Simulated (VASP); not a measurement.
Wanted: the native input for a VASP 6.6.1 run.

| Property | Result |
| --- | --- |
| Task | single point |
| Functional | r2SCAN |
| Potentials or basis | VASP PAW PBE potentials, release 64 (C) |
| Cutoff | 660 eV |
| k mesh | 12 × 12 × 12 |
| Occupations | gaussian, width 0.02 eV |
| Spin | no spin polarisation |
| Dipole correction | no |
| Further INCAR settings | ALGO = Normal; EDIFF = 1e-06; NBANDS = 11 |

The system is C.

```
CELL_PARAMETERS angstrom
0.00000 1.78015 1.78015
1.78015 0.00000 1.78015
1.78015 1.78015 0.00000
ATOMIC_POSITIONS crystal
C 0.00000 0.00000 0.00000
C 0.25000 0.25000 0.25000
```

One way to write it, as run:

POSCAR

```
C
1.0
    0.0000000000      1.7801505466      1.7801505466
    1.7801505466      0.0000000000      1.7801505466
    1.7801505466      1.7801505466      0.0000000000
C
2
Direct
    0.0000000000      0.0000000000      0.0000000000
    0.2500000000      0.2500000000      0.2500000000
```

INCAR.step1

```
ALGO     = Normal         # electronic algorithm
EDIFF    = 1E-5           # SCF threshold, eV
ENCUT    = 660            # plane-wave cutoff, eV
GGA      = PE             # functional
GGA_COMPAT= False        
ISMEAR   = 0              # smearing method
LASPH    = True           # aspherical terms in the spheres
LCHARG   = False          # write CHGCAR
LREAL    = False          # projectors in reciprocal space
LWAVE    = True           # write WAVECAR
NBANDS   = 11             # bands
NELM     = 120            # most SCF steps
PREC     = Accurate       # precision mode
SIGMA    = 0.02           # smearing width, eV
```

INCAR.step2

```
ALGO     = Normal         # electronic algorithm
EDIFF    = 1E-6           # SCF threshold, eV
ENCUT    = 660            # plane-wave cutoff, eV
GGA_COMPAT= False        
ISIF     = 2              # what is computed and relaxed
ISMEAR   = 0              # smearing method
ISTART   = 1            
LASPH    = True           # aspherical terms in the spheres
LCHARG   = False          # write CHGCAR
LMIXTAU  = True         
LREAL    = False          # projectors in reciprocal space
LWAVE    = False          # write WAVECAR
METAGGA  = R2SCAN         # meta-GGA
NBANDS   = 11             # bands
NELM     = 120            # most SCF steps
PREC     = Accurate       # precision mode
SIGMA    = 0.02           # smearing width, eV
```

KPOINTS

```
k-points
0
Gamma
  12 12 12
```

Potentials or basis: VASP PAW PBE potentials, release 64 (C).

The run is started by

```bash
$ cat potpaw_PBE.64/C/POTCAR > POTCAR
$ cp INCAR.step1 INCAR
$ mpirun -np 1 vasp_std > vasp.out
$ cp INCAR.step2 INCAR
$ mpirun -np 1 vasp_std > vasp.out
```

It gave:

```json
{
  "Pressure": "0.1 GPa",
  "Band gap on the k mesh": "4.36 eV (least direct gap 5.85 eV)"
}
```

Caveat: the PAW data sets were made with another functional, which shifts forces and pressure a little.

It took 42 s on 1 thread of Intel Xeon 8481C, with other jobs on the host, peak memory 0.14 GiB.
